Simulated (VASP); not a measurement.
# Rb (Pnma) in VASP: single point with r2SCAN

Aim: the single point of Rb with r2SCAN.

Everything below comes from runs of VASP 6.6.1. Logs are shortened: lines on timing, memory, paths and dates and some standing lists are left out, and cuts for length are marked.

**1. The cell of the first run**

It takes space group Pnma (No. 62, orthorhombic). Conventional cell: a = 5.800 Å, b = 4.688 Å, c = 12.509 Å, α = 90.00°, β = 90.00°, γ = 90.00°. Rb (site symmetry m) has 6 Rb at 3.60 to 4.69 Å within 4.7 Å.

**2. Single point, r2SCAN**

File POSCAR:

```
Rb
1.0
    5.7997660700      0.0000000000      0.0000000000
    0.0000000000      4.6883126400      0.0000000000
    0.0000000000      0.0000000000     12.5089031200
Rb
4
Direct
    0.0470000000      0.2500000000      0.1430000000
    0.4530000000      0.7500000000      0.6430000000
    0.5470000000      0.2500000000      0.8570000000
    0.9530000000      0.7500000000      0.3570000000
```

File INCAR.step1:

```
SYSTEM = Rb
  PREC = Accurate
  ENCUT = 520
  ISMEAR = -1
  SIGMA = 0.1
  LREAL = .FALSE.
  LASPH = .TRUE.
  NELM = 60
  NBANDS = 26
  GGA = PE
  ALGO = Normal
  EDIFF = 1E-4
  LWAVE = .TRUE.
  LCHARG = .FALSE.
```

File INCAR.step2:

```
SYSTEM = Rb
  PREC = Accurate
  ENCUT = 520
  EDIFF = 1E-6
  ISMEAR = -1
  SIGMA = 0.1
  LREAL = .FALSE.
  LASPH = .TRUE.
  NELM = 60
  ALGO = Normal
  ISIF = 2
  LWAVE = .FALSE.
  LCHARG = .FALSE.
  METAGGA = R2SCAN
  LMIXTAU = .TRUE.
  NBANDS = 26
  ISTART = 1
```

File KPOINTS:

```
regular mesh
0
G
  6 7 3
  0 0 0
```

Potentials or basis: VASP PAW PBE potentials, release 64 (Rb_sv).

The run is started by

```bash
cat potpaw_PBE.64/Rb_sv/POTCAR > POTCAR
cp INCAR.step1 INCAR
mpirun -np 1 vasp_std > vasp.out
cp INCAR.step2 INCAR
mpirun -np 1 vasp_std > vasp.out
```

OUTCAR:

```text
SYSTEM = Rb
   PREC = Accurate
   ENCUT = 520
   EDIFF = 1E-6
   ISMEAR = -1
   LREAL = .FALSE.
   LASPH = .TRUE.
   NELM = 60
   ISIF = 2
   METAGGA = R2SCAN
   ISTART = 1

 ion  position               nearest neighbor table
   1  0.047  0.250  0.143-   4 3.60   4 3.60   3 4.61   3 4.61
   2  0.453  0.750  0.643-   3 3.60   3 3.60   4 4.61   4 4.61
   3  0.547  0.250  0.857-   2 3.60   2 3.60   1 4.61   1 4.61
   4  0.953  0.750  0.357-   1 3.60   1 3.60   2 4.61   2 4.61

  LATTYP: Found a simple orthorhombic cell.
 ALAT       =     4.6883126400
 B/A-ratio  =     1.2370689660
 C/A-ratio  =     2.6681034480

  Lattice vectors:

 A1 = (   0.0000000000,  -4.6883126400,   0.0000000000)
 A2 = (   5.7997660700,   0.0000000000,   0.0000000000)
 A3 = (   0.0000000000,   0.0000000000,  12.5089031200)

Analysis of symmetry for initial positions (statically):
=====================================================================
 Subroutine PRICEL returns:
 Original cell was already a primitive cell.

 Routine SETGRP: Setting up the symmetry group for a
 simple orthorhombic supercell.

 Subroutine GETGRP returns: Found  8 space group operations
 (whereof  1 operations were pure point group operations)
 out of a pool of  8 trial point group operations.

The static configuration has the point symmetry C_1 .
 The point group associated with its full space group is D_2h.

Analysis of symmetry for dynamics (positions and initial velocities):
=====================================================================
 Subroutine PRICEL returns:
 Original cell was already a primitive cell.

 Routine SETGRP: Setting up the symmetry group for a
 simple orthorhombic supercell.

 Subroutine GETGRP returns: Found  8 space group operations
 (whereof  1 operations were pure point group operations)
 out of a pool of  8 trial point group operations.

The dynamic configuration has the point symmetry C_1 .
 The point group associated with its full space group is D_2h.

 Subroutine INISYM returns: Found  8 space group operations
 (whereof  1 operations are pure point group operations),
 and found     1 'primitive' translations

----------------------------------------------------------------------------------------

                                     Primitive cell

  volume of cell :     340.1310

  direct lattice vectors                    reciprocal lattice vectors
     5.799766070  0.000000000  0.000000000     0.172420747  0.000000000  0.000000000
     0.000000000  4.688312640  0.000000000     0.000000000  0.213296356  0.000000000
     0.000000000  0.000000000 12.508903120     0.000000000  0.000000000  0.079943061

  length of vectors
     5.799766070  4.688312640 12.508903120     0.172420747  0.213296356  0.079943061

  position of ions in fractional coordinates (direct lattice)
     0.047000000  0.250000000  0.143000000
     0.453000000  0.750000000  0.643000000
     0.547000000  0.250000000  0.857000000
     0.953000000  0.750000000  0.357000000

  ion indices of the primitive-cell ions
   primitive index   ion index
                 1           1
                 2           2
                 3           3
                 4           4

----------------------------------------------------------------------------------------

 KPOINTS: regular mesh

Automatic generation of k-mesh.
 Grid dimensions read from file:
 generate k-points for:    6    7    3

 Generating k-lattice:

  Cartesian coordinates                     Fractional coordinates (reciprocal lattice)
     0.028736791  0.000000000  0.000000000     0.166666667  0.000000000  0.000000000
     0.000000000  0.030470908  0.000000000     0.000000000  0.142857143  0.000000000
     0.000000000  0.000000000  0.026647687     0.000000000  0.000000000  0.333333333

  Length of vectors
     0.028736791  0.030470908  0.026647687

  Shift w.r.t. Gamma in fractional coordinates (k-lattice)
     0.000000000  0.000000000  0.000000000

 Subroutine IBZKPT returns following result:
 ===========================================

 Found     32 irreducible k-points:

 Following reciprocal coordinates:
            Coordinates               Weight
  0.000000  0.000000  0.000000      1.000000
  0.166667  0.000000  0.000000      2.000000
  0.333333  0.000000  0.000000      2.000000
  0.500000  0.000000  0.000000      1.000000
  0.000000  0.142857  0.000000      2.000000
  0.166667  0.142857  0.000000      4.000000
[... 16 lines left out ...]
  0.333333  0.142857  0.333333      8.000000
  0.500000  0.142857  0.333333      4.000000
 [... further k-points ...]
   k-points           NKPTS =     32   k-points in BZ     NKDIM =     32   number of bands    NBANDS=     26
   number of dos      NEDOS =    301   number of ions     NIONS =      4
   total plane-waves  NPLWV = 165888
   dimension x,y,z NGX =    48 NGY =   36 NGZ =   96
   dimension x,y,z NGXF=    96 NGYF=   72 NGZF=  192
   ions per type =               4
   NGX,Y,Z   is equivalent  to a cutoff of  13.76, 12.77, 12.76 a.u.
   NGXF,Y,Z  is equivalent  to a cutoff of  27.52, 25.53, 25.52 a.u.
 SYSTEM =  Rb
   PREC   = accura    normal or accurate (medium, high low for compatibility)
   ISTART =      1    job   : 0-new  1-cont  2-samecut
   ICHARG =      0    charge: 1-file 2-atom 10-const
   ISPIN  =      1    spin polarized calculation?
   LNONCOLLINEAR =      F non collinear calculations
   LSORBIT =      F    spin-orbit coupling
   LASPH  =      T    aspherical Exc in radial PAW
   ENCUT  =  520.0 eV  38.22 Ry    6.18 a.u.  10.78  8.72 23.26*2*pi/ulx,y,z
   NELM   =     60;   NELMIN=  2; NELMDL=  0     # of ELM steps
   EDIFF  = 0.1E-05   stopping-criterion for ELM
   LREAL  =      F    real-space projection
   EDIFFG = 0.1E-04   stopping-criterion for IOM
   NSW    =      0    number of steps for IOM
   IBRION =     -1    ionic relax: 0-MD 1-quasi-New 2-CG
   NFREE  =      0    steps in history (QN), initial steepest desc. (CG)
   ISIF   =      2    stress and relaxation
   ISYM   =      2    0-nonsym 1-usesym 2-fastsym
   POTIM  = 0.5000    time-step for ionic-motion
   TEBEG  =    0.0;   TEEND  =   0.0 temperature during run
   PSTRESS=    0.0 pullay stress
   NELECT =      36.0000    total number of electrons
   NUPDOWN=      -1.0000    fix difference up-down
   EMIN   =  10.00;   EMAX   =-10.00  energy-range for DOS
   EFERMI =   0.00;   METHOD = LEGACY
   ISMEAR =    -1;   SIGMA  =   0.10  broadening in eV -4-tet -1-fermi 0-gaus
   EFERMI_NEDOS =   21; number of points for ismear=-14 and -15
   IALGO  =     38    algorithm
   IMIX   =      4    mixing-type and parameters
     AMIX     =   0.40;   BMIX     =  1.00
     AMIX_MAG =   1.60;   BMIX_MAG =  1.00
  volume/ion in A,a.u.               =      85.03       573.83
  Fermi-wavevector in a.u.,A,eV,Ry     =   0.774391  1.463387  8.159159  0.599681
  Thomas-Fermi vector in A             =   1.876437
   LORBIT       =      0    0 simple, 1 ext, 2 COOP (PROOUT), +10 PAW based schemes
   METAGGA = R2SCAN    functional components
   LHFCALC =     F    Hartree Fock is set to
   AEXX    =    0.0000 exact exchange contribution
   IVDW    =     0    specifies the selected vdW correction
   LEPSILON=     F    determine dielectric tensor
   LRPA    =     F    only Hartree local field effects (RPA)
 non-spin polarized calculation
  energy-cutoff  :      520.00
  volume of cell :      340.13
 maximum number of plane-waves:      9186
 NGX is ok and might be reduce to    48

 number of electron      36.0000000 magnetization

 Free energy of the ion-electron system (eV)
  ---------------------------------------------------
  ext. energy  EPLUGINS =         0.00000000
  ---------------------------------------------------
  free energy    TOTEN  =       -54.38443219 eV

  energy without entropy =      -54.27599079  energy(sigma->0) =      -54.33021149

 E-fermi :   0.3110     XC(G=0):  -5.8870

 val. band max:        0.3018664517   @ k =   0.3333   0.4286   0.3333
 cond. band min:       0.3988654619   @ k =   0.1667   0.1429   0.3333
 fundamental gap:      0.0969990103
 Fermi energy:         0.3109786861

 k-point     1 :       0.0000    0.0000    0.0000
  band No.  band energies     occupation
      1     -30.3708      2.00000
      2     -30.3665      2.00000
      3     -30.2807      2.00000
      4     -30.2763      2.00000
      5     -14.2001      2.00000
      6     -14.1467      2.00000
[... 18 lines left out ...]
     25       2.8898      0.00000
     26       3.1796      0.00000

 k-point     2 :       0.1667    0.0000    0.0000
  band No.  band energies     occupation
      1     -30.3704      2.00000
      2     -30.3667      2.00000
      3     -30.2804      2.00000
      4     -30.2766      2.00000
      5     -14.1968      2.00000
      6     -14.1509      2.00000
[... 18 lines left out ...]
     25       2.8493      0.00000
     26       3.0110      0.00000

 k-point     3 :       0.3333    0.0000    0.0000
  band No.  band energies     occupation
      1     -30.3696      2.00000
      2     -30.3674      2.00000
      3     -30.2795      2.00000
      4     -30.2773      2.00000
      5     -14.1879      2.00000
      6     -14.1617      2.00000
[... 18 lines left out ...]
     25       2.7746      0.00000
     26       2.8237      0.00000

 k-point     4 :       0.5000    0.0000    0.0000
  band No.  band energies     occupation
      1     -30.3684      2.00000
      2     -30.3684      2.00000
      3     -30.2784      2.00000
      4     -30.2784      2.00000
      5     -14.1752      2.00000
      6     -14.1752      2.00000
[... 18 lines left out ...]
     25       2.7445      0.00000
     26       2.7445      0.00000

 k-point     5 :       0.0000    0.1429    0.0000
  band No.  band energies     occupation
      1     -30.3656      2.00000
      2     -30.3613      2.00000
      3     -30.2845      2.00000
      4     -30.2801      2.00000
      5     -14.2013      2.00000
      6     -14.1514      2.00000
[... 18 lines left out ...]
     25       2.9657      0.00000
     26       3.0765      0.00000

 k-point     6 :       0.1667    0.1429    0.0000
  band No.  band energies     occupation
      1     -30.3653      2.00000
      2     -30.3616      2.00000
      3     -30.2841      2.00000
      4     -30.2803      2.00000
      5     -14.1982      2.00000
      6     -14.1552      2.00000
[... 427 lines left out ...]
 k-point    21 :       0.0000    0.1429    0.3333
  band No.  band energies     occupation
      1     -30.3646      2.00000
      2     -30.3624      2.00000
      3     -30.2833      2.00000
      4     -30.2811      2.00000
      5     -14.1901      2.00000
      6     -14.1654      2.00000
[... 18 lines left out ...]
     25       2.8822      0.00000
     26       3.1569      0.00000

 k-point    22 :       0.1667    0.1429    0.3333
  band No.  band energies     occupation
      1     -30.3644      2.00000
      2     -30.3625      2.00000
      3     -30.2832      2.00000
      4     -30.2813      2.00000
      5     -14.1883      2.00000
      6     -14.1670      2.00000
[... 18 lines left out ...]
     25       2.6286      0.00000
     26       3.0207      0.00000

 k-point    23 :       0.3333    0.1429    0.3333
  band No.  band energies     occupation
      1     -30.3639      2.00000
      2     -30.3628      2.00000
      3     -30.2827      2.00000
      4     -30.2816      2.00000
      5     -14.1836      2.00000
      6     -14.1713      2.00000
[... 18 lines left out ...]
     25       2.4476      0.00000
     26       2.7016      0.00000

 k-point    24 :       0.5000    0.1429    0.3333
  band No.  band energies     occupation
      1     -30.3633      2.00000
      2     -30.3633      2.00000
      3     -30.2821      2.00000
      4     -30.2821      2.00000
      5     -14.1773      2.00000
      6     -14.1773      2.00000
[... 18 lines left out ...]
     25       2.4911      0.00000
     26       2.4911      0.00000

 [... further k-points ...]
[... 5 lines left out ...]
  --------------------------------------------------------------------------------------
  -------------------------------------------------------------------------------------
  Total       -1.6520512      3.3305884      3.4759592      0.0000000      0.0000000      0.0000000
  in kB       -7.7819391     15.6886391     16.3734044      0.0000000      0.0000000      0.0000000
  external PRESSURE =       8.0933681 kB  Pullay stress =       0.0000000 kB

 VOLUME and BASIS-vectors are now :
 -----------------------------------------------------------------------------
  energy-cutoff  :      520.00
  volume of cell :      340.13
      direct lattice vectors                 reciprocal lattice vectors
     5.799766070  0.000000000  0.000000000     0.172420747  0.000000000  0.000000000
     0.000000000  4.688312640  0.000000000     0.000000000  0.213296356  0.000000000
     0.000000000  0.000000000 12.508903120     0.000000000  0.000000000  0.079943061

 POSITION                                       TOTAL-FORCE (eV/Angst)
 -----------------------------------------------------------------------------------
      0.27259      1.17208      1.78877         0.184162      0.000000     -0.636889
      2.62729      3.51623      8.04322        -0.184162      0.000000     -0.636889
      3.17247      1.17208     10.72013         0.184162      0.000000      0.636889
      5.52718      3.51623      4.46568        -0.184162     -0.000000      0.636889
 -----------------------------------------------------------------------------------
    total drift:                                0.000000     -0.000000      0.000000

  FREE ENERGIE OF THE ION-ELECTRON SYSTEM (eV)
  ---------------------------------------------------
  free  energy   TOTEN  =       -54.3844321874 eV

  energy  without entropy=      -54.2759907864  energy(sigma->0) =      -54.33021149
```

Wall time 14 min (1 thread of Intel Xeon 8481C, shared host); peak memory 0.55 GiB.

What came out:

```
Free energy            : -54.3844 eV
Pressure               : 0.8 GPa
Largest force          : 0.663 eV/Å
Band gap on the k mesh : zero (bands 18 and 19 overlap by 1.44 eV)
```

Forces on the atoms (eV/Å):
```
Rb   0.184  0.000 -0.637
Rb  -0.184  0.000 -0.637
Rb   0.184  0.000  0.637
Rb  -0.184  0.000  0.637
```

Caveat: the PAW data sets were made with another functional, which shifts forces and pressure a little.

The gap in the log of VASP goes by the Fermi energy; the results here count the filled bands.